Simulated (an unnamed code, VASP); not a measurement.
# One calculation of CoPdO2, two programs

File INCAR:

```
SYSTEM = CoPdO2
ALGO = Normal ; EDIFF = 1E-6
ENCUT = 700 ; GGA = PE
GGA_COMPAT = .False. ; ISIF = 2
ISMEAR = -1 ; ISPIN = 2
LASPH = .True. ; LCHARG = .False.
LMAXMIX = 4 ; LORBIT = 11
LREAL = .False. ; LWAVE = .False.
MAGMOM = 0 3 0 0 ; NBANDS = 36
NELM = 200 ; NUPDOWN = 3.0
PREC = Accurate ; SIGMA = 0.05
```

The input KPOINTS:

```
k-points
0
Gamma
  9 9 9
  0 0 0
```

Contents of POSCAR:

```
CoPdO2
1.0
    1.4316899074      0.8265865534      5.9577715763
   -1.4316899074      0.8265865534      5.9577715763
    0.0000000000     -1.6531731068      5.9577715763
Pd Co O
1 1 2
Direct
    0.0000000000      0.0000000000      0.0000000000
    0.5000000000      0.5000000000      0.5000000000
    0.1124760000      0.1124760000      0.1124760000
    0.8875240000      0.8875240000      0.8875240000
```

The input input.yaml:

```yaml
crystal:
  lattice:
    - [1.4316899074, 0.8265865534, 5.9577715763]
    - [-1.4316899074, 0.8265865534, 5.9577715763]
    - [0.0, -1.6531731068, 5.9577715763]
  atoms:
    - { symbol: Pd, position: [0.0, 0.0, 0.0] }
    - { symbol: Co, position: [0.5, 0.5, 0.5], spin: 3.0 }
    - { symbol: O, position: [0.112476, 0.112476, 0.112476] }
    - { symbol: O, position: [0.887524, 0.887524, 0.887524] }
hamiltonian:
  xc: pbe
  pseudopotentials: { kind: paw }
magnetization:
  spin_polarized: true
  initial_magnetization: 3.0
  spin_locking: { lock_magnetization: hard }
kpoints:
  mp_grid: { grid: [9, 9, 9] }
scf:
  occupations: { method: fermi_dirac, width: 0.05 }
  lower_state_search: "off"
output:
  forces: true
  stress: true
  eigenvalues: true
```

Alike in both runs: task single point; functional PBE; k mesh 9 × 9 × 9; occupations fermi-dirac, width 0.05 eV; collinear spin; fixed moment 3 μB.

```csv
,VASP,unnamed code
version,VASP 6.6.1,unnamed code
potentials or method,"VASP PAW PBE potentials, release 64 (Pd_sv_GW, Co_sv, O)",unnamed-code PAW
plane-wave cutoff (eV),700,420
valence electrons in the cell,47,47
```

|  | VASP | unnamed code | unnamed code less VASP |
| --- | --- | --- | --- |
| pressure (GPa) | 13.9 | 14.6 | +0.68 |
| traceless stress, the component that is largest in VASP (GPa) | 0.63 | 0.52 | -0.114 |
| rms of the force components (eV/Å) | 0.629 | 0.633 | +0.0040 |
| net moment per atom (μB) | 0.75 | 0.75 | 0.000 |
| size of the moment on the site where the two differ most (μB) | 2.21 | 2.13 | -0.080 |

Site moments also hang on the region over which each program counts them. Atom by atom the forces differ by 0.004 eV/Å (rms over components). With one functional, cell and mesh, what is left measures potentials, basis and numerics.

Cost of the runs:

- unnamed code: 9.5 s of wall time on 2 threads of an Arm Neoverse V2, started by `dft run input.yaml --threads 2 --pin off --max-ram 5632MiB --backend cpu --events-out ev --progress --plain --runs-dir out`.

Each run was timed once on a shared host, so it is rough. A run may also have computed things that aren't shown. The unnamed code was a development build. These times show the scale of the cost.
